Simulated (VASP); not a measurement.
# GaAs (F-43m) in VASP: notebook

Runs on GaAs. Level: PBE. Tasks: single point.

All numbers are computed with VASP 6.6.1; they aren't measurements. Logs are shortened: lines on timing, memory, paths and dates and some standing lists are left out, and cuts for length are marked.

## 1. The cell of the first run

It takes space group F-43m (No. 216, cubic). The conventional cell has a = 5.745 Å, b = 5.745 Å, c = 5.745 Å, α = 90.00°, β = 90.00°, γ = 90.00°. Within 3.3 Å of Ga (site symmetry -43m) lie 4 As at 2.49 Å. As (site symmetry -43m) has 4 Ga at 2.49 Å within 3.3 Å.

## 2. Single point, PBE

File INCAR:

```
SYSTEM = GaAs
PREC = Accurate
ENCUT = 500
EDIFF = 1E-6
ISMEAR = 0
SIGMA = 0.01
LREAL = .FALSE.
LASPH = .TRUE.
NELM = 120
ALGO = Normal
ISIF = 2
LWAVE = .FALSE.
LCHARG = .FALSE.
GGA = PE
NBANDS = 16
GGA_COMPAT = .FALSE.
```

File KPOINTS:

```
regular mesh
0
G
  10 10 10
  0 0 0
```

File POSCAR:

```
GaAs
1.0
    0.0000000000      2.8725276664      2.8725276664
    2.8725276664      0.0000000000      2.8725276664
    2.8725276664      2.8725276664      0.0000000000
Ga As
1 1
Direct
    0.0000000000      0.0000000000      0.0000000000
    0.2500000000      0.2500000000      0.2500000000
```

Potentials or basis: VASP PAW PBE potentials, release 64 (Ga_d, As).

Command:

```console
> cat potpaw_PBE.64/Ga_d/POTCAR potpaw_PBE.64/As/POTCAR > POTCAR
> mpirun -np 1 vasp_std > vasp.out
```

OUTCAR:

```text
SYSTEM = GaAs
   PREC = Accurate
   ENCUT = 500
   EDIFF = 1E-6
   ISMEAR = 0
   LREAL = .FALSE.
   LASPH = .TRUE.
   NELM = 120
   ISIF = 2
   GGA = PE

 ion  position               nearest neighbor table
   1  0.000  0.000  0.000-   2 2.49   2 2.49   2 2.49   2 2.49
   2  0.250  0.250  0.250-   1 2.49   1 2.49   1 2.49   1 2.49

  LATTYP: Found a face centered cubic cell.
 ALAT       =     5.7450553328

  Lattice vectors:

 A1 = (   0.0000000000,   2.8725276664,   2.8725276664)
 A2 = (   2.8725276664,   0.0000000000,   2.8725276664)
 A3 = (   2.8725276664,   2.8725276664,   0.0000000000)

Analysis of symmetry for initial positions (statically):
=====================================================================
 Subroutine PRICEL returns:
 Original cell was already a primitive cell.

 Routine SETGRP: Setting up the symmetry group for a
 face centered cubic supercell.

 Subroutine GETGRP returns: Found 24 space group operations
 (whereof 24 operations were pure point group operations)
 out of a pool of 48 trial point group operations.

The static configuration has the point symmetry T_d .

Analysis of symmetry for dynamics (positions and initial velocities):
=====================================================================
 Subroutine PRICEL returns:
 Original cell was already a primitive cell.

 Routine SETGRP: Setting up the symmetry group for a
 face centered cubic supercell.

 Subroutine GETGRP returns: Found 24 space group operations
 (whereof 24 operations were pure point group operations)
 out of a pool of 48 trial point group operations.

The dynamic configuration has the point symmetry T_d .

 Subroutine INISYM returns: Found 24 space group operations
 (whereof 24 operations are pure point group operations),
 and found     1 'primitive' translations

----------------------------------------------------------------------------------------

                                     Primitive cell

  volume of cell :      47.4048

  direct lattice vectors                    reciprocal lattice vectors
     0.000000000  2.872527666  2.872527666    -0.174062727  0.174062727  0.174062727
     2.872527666  0.000000000  2.872527666     0.174062727 -0.174062727  0.174062727
     2.872527666  2.872527666  0.000000000     0.174062727  0.174062727 -0.174062727

  length of vectors
     4.062367584  4.062367584  4.062367584     0.301485487  0.301485487  0.301485487

  position of ions in fractional coordinates (direct lattice)
     0.000000000  0.000000000  0.000000000
     0.250000000  0.250000000  0.250000000

  ion indices of the primitive-cell ions
   primitive index   ion index
                 1           1
                 2           2

----------------------------------------------------------------------------------------

 KPOINTS: regular mesh

Automatic generation of k-mesh.
 Grid dimensions read from file:
 generate k-points for:   10   10   10

 Generating k-lattice:

  Cartesian coordinates                     Fractional coordinates (reciprocal lattice)
    -0.017406273  0.017406273  0.017406273     0.100000000  0.000000000  0.000000000
     0.017406273 -0.017406273  0.017406273     0.000000000  0.100000000  0.000000000
     0.017406273  0.017406273 -0.017406273     0.000000000  0.000000000  0.100000000

  Length of vectors
     0.030148549  0.030148549  0.030148549

  Shift w.r.t. Gamma in fractional coordinates (k-lattice)
     0.000000000  0.000000000  0.000000000

 Subroutine IBZKPT returns following result:
 ===========================================

 Found     47 irreducible k-points:

 Following reciprocal coordinates:
            Coordinates               Weight
  0.000000  0.000000  0.000000      1.000000
  0.100000  0.000000  0.000000      8.000000
  0.200000  0.000000  0.000000      8.000000
  0.300000  0.000000  0.000000      8.000000
  0.400000  0.000000  0.000000      8.000000
  0.500000  0.000000  0.000000      4.000000
[... 16 lines left out ...]
  0.300000  0.300000  0.000000      6.000000
  0.400000  0.300000  0.000000     24.000000
 [... further k-points ...]
   k-points           NKPTS =     47   k-points in BZ     NKDIM =     47   number of bands    NBANDS=     16
   number of dos      NEDOS =    301   number of ions     NIONS =      2
   total plane-waves  NPLWV =  27000
   dimension x,y,z NGX =    30 NGY =   30 NGZ =   30
   dimension x,y,z NGXF=    60 NGYF=   60 NGZF=   60
   ions per type =               1   1
   NGX,Y,Z   is equivalent  to a cutoff of  12.28, 12.28, 12.28 a.u.
   NGXF,Y,Z  is equivalent  to a cutoff of  24.55, 24.55, 24.55 a.u.
 SYSTEM =  GaAs
   PREC   = accura    normal or accurate (medium, high low for compatibility)
   ISTART =      0    job   : 0-new  1-cont  2-samecut
   ICHARG =      2    charge: 1-file 2-atom 10-const
   ISPIN  =      1    spin polarized calculation?
   LNONCOLLINEAR =      F non collinear calculations
   LSORBIT =      F    spin-orbit coupling
   LASPH  =      T    aspherical Exc in radial PAW
   ENCUT  =  500.0 eV  36.75 Ry    6.06 a.u.   7.41  7.41  7.41*2*pi/ulx,y,z
   NELM   =    120;   NELMIN=  2; NELMDL= -5     # of ELM steps
   EDIFF  = 0.1E-05   stopping-criterion for ELM
   LREAL  =      F    real-space projection
   EDIFFG = 0.1E-04   stopping-criterion for IOM
   NSW    =      0    number of steps for IOM
   IBRION =     -1    ionic relax: 0-MD 1-quasi-New 2-CG
   NFREE  =      0    steps in history (QN), initial steepest desc. (CG)
   ISIF   =      2    stress and relaxation
   ISYM   =      2    0-nonsym 1-usesym 2-fastsym
   POTIM  = 0.5000    time-step for ionic-motion
   TEBEG  =    0.0;   TEEND  =   0.0 temperature during run
   PSTRESS=    0.0 pullay stress
   NELECT =      18.0000    total number of electrons
   NUPDOWN=      -1.0000    fix difference up-down
   EMIN   =  10.00;   EMAX   =-10.00  energy-range for DOS
   EFERMI =   0.00;   METHOD = LEGACY
   ISMEAR =     0;   SIGMA  =   0.01  broadening in eV -4-tet -1-fermi 0-gaus
   EFERMI_NEDOS =   21; number of points for ismear=-14 and -15
   IALGO  =     38    algorithm
   IMIX   =      4    mixing-type and parameters
     AMIX     =   0.40;   BMIX     =  1.00
     AMIX_MAG =   1.60;   BMIX_MAG =  1.00
  volume/ion in A,a.u.               =      23.70       159.95
  Fermi-wavevector in a.u.,A,eV,Ry     =   1.185472  2.240218 19.120877  1.405345
  Thomas-Fermi vector in A             =   2.321665
   LORBIT       =      0    0 simple, 1 ext, 2 COOP (PROOUT), +10 PAW based schemes
   GGA     = PE    functional components
   LHFCALC =     F    Hartree Fock is set to
   AEXX    =    0.0000 exact exchange contribution
   IVDW    =     0    specifies the selected vdW correction
   LEPSILON=     F    determine dielectric tensor
   LRPA    =     F    only Hartree local field effects (RPA)
 non-spin polarized calculation
 Gauss-broadening in eV      SIGMA  =   0.01
  energy-cutoff  :      500.00
  volume of cell :       47.40
 maximum number of plane-waves:      1243
 NGX is ok and might be reduce to    30

 number of electron      17.9999987 magnetization

 Free energy of the ion-electron system (eV)
  ---------------------------------------------------
  ext. energy  EPLUGINS =         0.00000000
  ---------------------------------------------------
  free energy    TOTEN  =        -8.27512677 eV

  energy without entropy =       -8.27512677  energy(sigma->0) =       -8.27512677

 E-fermi :   3.5626     XC(G=0):  -9.3736

 val. band max:        3.4910617279   @ k =   0.0000   0.0000   0.0000
 cond. band min:       3.6553852842   @ k =   0.0000   0.0000   0.0000
 fundamental gap:      0.1643235563
 Fermi energy:         3.5625586574

 k-point     1 :       0.0000    0.0000    0.0000
  band No.  band energies     occupation
      1     -11.2359      2.00000
      2     -11.2359      2.00000
      3     -11.2359      2.00000
      4     -11.1679      2.00000
      5     -11.1679      2.00000
      6      -8.8997      2.00000
[... 8 lines left out ...]
     15      13.4951      0.00000
     16      13.4951      0.00000

 k-point     2 :       0.1000    0.0000    0.0000
  band No.  band energies     occupation
      1     -11.2429      2.00000
      2     -11.2340      2.00000
      3     -11.2340      2.00000
      4     -11.1679      2.00000
      5     -11.1679      2.00000
      6      -8.7904      2.00000
[... 8 lines left out ...]
     15      12.8638      0.00000
     16      12.8638      0.00000

 k-point     3 :       0.2000    0.0000    0.0000
  band No.  band energies     occupation
      1     -11.2602      2.00000
      2     -11.2291      2.00000
      3     -11.2291      2.00000
      4     -11.1679      2.00000
      5     -11.1679      2.00000
      6      -8.4766      2.00000
[... 8 lines left out ...]
     15      12.3894      0.00000
     16      12.4239      0.00000

 k-point     4 :       0.3000    0.0000    0.0000
  band No.  band energies     occupation
      1     -11.2801      2.00000
      2     -11.2239      2.00000
      3     -11.2239      2.00000
      4     -11.1669      2.00000
      5     -11.1669      2.00000
      6      -8.0089      2.00000
[... 8 lines left out ...]
     15      12.7327      0.00000
     16      12.7327      0.00000
[... 324 lines left out ...]
 k-point    22 :      -0.2000    0.2000    0.0000
  band No.  band energies     occupation
      1     -11.2861      2.00000
      2     -11.2211      2.00000
      3     -11.2194      2.00000
      4     -11.1702      2.00000
      5     -11.1660      2.00000
      6      -7.8469      2.00000
[... 8 lines left out ...]
     15      13.8759      0.00000
     16      14.5503      0.00000

 k-point    23 :       0.3000    0.3000    0.0000
  band No.  band energies     occupation
      1     -11.3018      2.00000
      2     -11.2092      2.00000
      3     -11.2092      2.00000
      4     -11.1806      2.00000
      5     -11.1607      2.00000
      6      -7.6948      2.00000
[... 8 lines left out ...]
     15      14.8952      0.00000
     16      15.6307      0.00000

 k-point    24 :       0.4000    0.3000    0.0000
  band No.  band energies     occupation
      1     -11.3123      2.00000
      2     -11.2054      2.00000
      3     -11.2042      2.00000
      4     -11.1822      2.00000
      5     -11.1597      2.00000
      6      -7.2919      2.00000
[... 8 lines left out ...]
     15      15.5570      0.00000
     16      15.9878      0.00000

 [... further k-points ...]

------------------------ aborting loop because EDIFF is reached ----------------------------------------

  FORCE on cell =-STRESS in cart. coord.  units (eV):
  Direction    XX          YY          ZZ          XY          YZ          ZX
  --------------------------------------------------------------------------------------
  -------------------------------------------------------------------------------------
  Total        0.0440682      0.0440682      0.0440682     -0.0000000      0.0000000      0.0000000
  in kB        1.4894074      1.4894074      1.4894074     -0.0000000      0.0000000      0.0000000
  external PRESSURE =       1.4894074 kB  Pullay stress =       0.0000000 kB

 VOLUME and BASIS-vectors are now :
 -----------------------------------------------------------------------------
  energy-cutoff  :      500.00
  volume of cell :       47.40
      direct lattice vectors                 reciprocal lattice vectors
     0.000000000  2.872527666  2.872527666    -0.174062727  0.174062727  0.174062727
     2.872527666  0.000000000  2.872527666     0.174062727 -0.174062727  0.174062727
     2.872527666  2.872527666  0.000000000     0.174062727  0.174062727 -0.174062727

 POSITION                                       TOTAL-FORCE (eV/Angst)
 -----------------------------------------------------------------------------------
      0.00000      0.00000      0.00000         0.000000      0.000000      0.000000
      1.43626      1.43626      1.43626        -0.000000     -0.000000     -0.000000
 -----------------------------------------------------------------------------------
    total drift:                                0.000000      0.000000      0.000000

  FREE ENERGIE OF THE ION-ELECTRON SYSTEM (eV)
  ---------------------------------------------------
  free  energy   TOTEN  =        -8.2751267712 eV

  energy  without entropy=       -8.2751267712  energy(sigma->0) =       -8.27512677
```

It took 33 s on 1 thread of Intel Xeon 8481C, shared host; peak memory 0.19 GiB.

Results:

```yaml
Free_energy: -8.2751 eV
Pressure: 0.1 GPa
Band_gap_on_the_k_mesh: 0.16 eV
```

Caveat: semilocal functionals underestimate gaps, and a narrow one can read as zero.

## 3. Single point, PBE

File INCAR:

```
ALGO = Normal
EDIFF = 1E-6
ENCUT = 500
GGA = PE
GGA_COMPAT = F
ISIF = 2
ISMEAR = 0
LASPH = T
LCHARG = F
LREAL = F
LWAVE = F
NBANDS = 16
NELM = 120
PREC = Accurate
SIGMA = 0.02
```

File KPOINTS:

```
k-points
0
Gamma
  10 10 10
```

POSCAR is that of step 2.

Potentials or basis: VASP PAW PBE potentials, release 64 (Ga_d, As).

Command:

```console
> cat potpaw_PBE.64/Ga_d/POTCAR potpaw_PBE.64/As/POTCAR > POTCAR
> mpirun -np 1 vasp_std > vasp.out
```

It took 34 s on 1 thread of AMD EPYC (Zen 3), shared host; peak memory 0.16 GiB.

The run converged. Its results:

| Item | Value |
| --- | --- |
| Free energy | -8.2751 eV |
| Pressure | 0.1 GPa |
| Band gap on the k mesh | 0.16 eV |

Levels at points of the mesh, in eV from the valence-band top:
```tsv
k point	band 5	band 6	band 7	band 8	band 9	band 10	band 11	band 12	band 13	band 14
(0.00, 0.00, 0.00)	-14.66	-12.39	0.00	0.00	0.00	0.16	3.72	3.72	3.72	7.44
(0.50, 0.00, 0.00)	-14.66	-10.77	-6.38	-1.07	-1.07	0.87	4.62	4.62	7.70	10.04
(0.50, 0.50, 0.00)	-14.65	-10.09	-6.60	-2.51	-2.51	1.55	1.67	9.79	9.79	10.55
```

Caveat: semilocal functionals underestimate gaps, and a narrow one can read as zero.
